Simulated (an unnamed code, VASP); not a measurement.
## BaTe: VASP beside the unnamed code

```
Ba Te
1.0
     4.26247    0.00000    0.00000
     0.00000    4.26247    0.00000
     0.00000    0.00000    4.26247
Ba Te
1 1
Cartesian
  0.0000 0.0000 0.0000
  2.0807 2.0807 2.0807
```

Change from the starting cell: all Te atoms moved +0.087 Å, as atom 2 towards its neighbour atom 1 (Ba) at 3.691 Å.

Alike in both runs: task single point; functional PBEsol; k mesh 6 × 6 × 6; occupations gaussian, width 0.05 eV; no spin polarisation.

|  | VASP | unnamed code |
| --- | --- | --- |
| version | VASP 6.6.1 | unnamed code |
| potentials or method | VASP PAW PBE potentials, release 64 (Ba_sv, Te) | scalar-relativistic, plane waves, PAW |
| plane-wave cutoff (eV) | 520 | 420 |
| valence electrons in the cell | 16 | 26 |

|  | VASP | unnamed code | unnamed code less VASP |
| --- | --- | --- | --- |
| gap on the k mesh at the Fermi level (eV) | 0.74 | 0.84 | +0.098 |
| least direct gap on the mesh (eV) | 0.91 | 1.00 | +0.098 |
| pressure (GPa) | -1.7 | -2.2 | -0.47 |
| rms of the force components (eV/Å) | 0.039 | 0.035 | -0.0035 |

VASP's potentials were made for PBE, not for PBEsol. Atom by atom the forces differ by 0.003 eV/Å (rms over components). The functional is the same, so the differences come from potentials, cutoffs and numerics. VASP's potentials hold 16 valence electrons a cell and the unnamed code's 26, so a difference there can come from the potentials and not from the codes.

Neither program's run includes spin-orbit coupling.
